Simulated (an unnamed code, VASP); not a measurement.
Two plane-wave programs on WSe2

```
Se W
1.0
     3.29859    0.00000    0.00000
    -1.64929    2.85666    0.00000
     0.00000    0.00000   19.32889
Se W
2 1
Direct
  0.66667 0.33333 0.41389
  0.66667 0.33333 0.58611
  0.33333 0.66667 0.50000
```

Alike in both runs: task single point; functional HSE06; k mesh 6 × 6 × 1; occupations gaussian, width 0.03 eV; no spin polarisation.

|  | VASP | unnamed code |
| --- | --- | --- |
| version | VASP 6.6.1 | unnamed code |
| potentials or method | VASP PAW PBE potentials, release 64 (Se, W_sv) | scalar-relativistic, plane waves, PAW |
| plane-wave cutoff (eV) | 400 | 420 |
| valence electrons in the cell | 26 | 46 |

The unnamed code gave:

```
gap on the k mesh at the Fermi level (eV) : 2.05
least direct gap on the mesh (eV)         : 2.05
```

Which values does VASP return?

gap on the k mesh at the Fermi level (eV): 2.04; least direct gap on the mesh (eV): 2.04.

The functional is the same, so the differences come from potentials, cutoffs and numerics. VASP's potentials hold 26 valence electrons a cell and the unnamed code's 46, so a difference there can come from the potentials and not from the codes. The unnamed code's warnings: xc potential rough in thin density.

Neither program's run includes spin-orbit coupling.

Time and hardware:

|  | VASP | unnamed code |
| --- | --- | --- |
| wall time | not given | 32 s |
| run on | 1 core | 2 threads |
| processor | virtual AMD Turin | Intel Xeon Platinum 8488C (Sapphire Rapids) |
| launch command | `mpirun -np 1 vasp_std > vasp.out` | `dft run input.yaml --threads 2 --pin off --max-ram 5120MiB --backend cpu --events-out ev --progress --plain --runs-dir out` |

Each time is that of a single run on a host shared with other jobs, which can slow it. A run may also have computed things that aren't shown. The unnamed code was a development build.
